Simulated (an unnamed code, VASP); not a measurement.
**AlN: VASP beside the unnamed code**

File INCAR:

```
PREC = Accurate
ENCUT = 520
EDIFF = 1E-6
ISMEAR = 0
SIGMA = 0.05
LREAL = F
LASPH = T
NELM = 120
ALGO = Normal
ISIF = 2
LWAVE = F
LCHARG = F
LDIPOL = T
IDIPOL = 3
DIPOL = 0.5 0.5 0.365
GGA = PE
IVDW = 12
NBANDS = 16
GGA_COMPAT = F
NELMDL = -8
```

KPOINTS

```
regular mesh
0
Gamma
  9 9 1
```

POSCAR

```
AlN
1.0
    3.1210850460      0.0000000000      0.0000000000
   -1.5605425230      2.7029389372      0.0000000000
    0.0000000000      0.0000000000     17.5000000000
Al N
2 2
Direct
    0.3333333333      0.6666666667      0.2571428571
    0.5000000000      0.6666666667      0.4725714286
    0.6666666667      0.3333333333      0.2571428571
    0.8333333333      0.3333333333      0.4725714286
```

Input for the unnamed code:

```yaml
crystal:
  lattice:
    - [3.121085046, 0.0, 0.0]
    - [-1.560542523, 2.7029389372, 0.0]
    - [0.0, 0.0, 17.5]
  atoms:
    - { symbol: Al, position: [0.3333333333, 0.6666666667, 0.2571428571] }
    - { symbol: "N", position: [0.6666666667, 0.3333333333, 0.2571428571] }
    - { symbol: Al, position: [0.5, 0.6666666667, 0.4725714286] }
    - { symbol: "N", position: [0.8333333333, 0.3333333333, 0.4725714286] }
basis:
  ecutwfc: 420
kpoints:
  mp_grid: { grid: [9, 9, 1] }
hamiltonian:
  xc: pbe
  pseudopotentials: { kind: paw, paw: { folder: soft_1 } }
  dispersion: d3bj
scf:
  occupations: { method: gaussian, width: 0.05 }
output:
  forces: true
  eigenvalues: true
  write_density: true
  write_potential: true
  elf: true
  volumetric_format: npy
efield:
  axis: 3
  dipole_correction: true
  ramp_width: 0.04
```

Alike in both runs: task single point; functional PBE; dispersion D3(BJ); k mesh 9 × 9 × 1; occupations gaussian, width 0.05 eV; no spin polarisation.

|  | VASP | unnamed code |
| --- | --- | --- |
| version | VASP 6.6.1 | unnamed code |
| potentials or method | VASP PAW PBE potentials, release 64 (Al, N), cutoff 520 eV | scalar-relativistic, plane waves, PAW |
| valence electrons in the cell | 16 | 16 |

|  | VASP | unnamed code | unnamed code less VASP |
| --- | --- | --- | --- |
| gap on the k mesh at the Fermi level (eV) | 2.32 | 2.32 | -0.002 |
| least direct gap on the mesh (eV) | 3.21 | 3.21 | -0.004 |
| rms of the force components (eV/Å) | 0.037 | 0.037 | -0.0001 |

The unnamed code's warnings: xc potential rough in thin density.

Time and hardware:

- unnamed code: 12 s of wall time on 1 thread of an Arm Neoverse V1, started by `dft run input.yaml --threads 1 --pin off --max-ram 3072MiB --backend cpu --events-out ev --progress --plain --runs-dir out`.

Each run was timed once on a shared host, so it is rough. A run may also have computed things that aren't shown. The unnamed code was a development build.
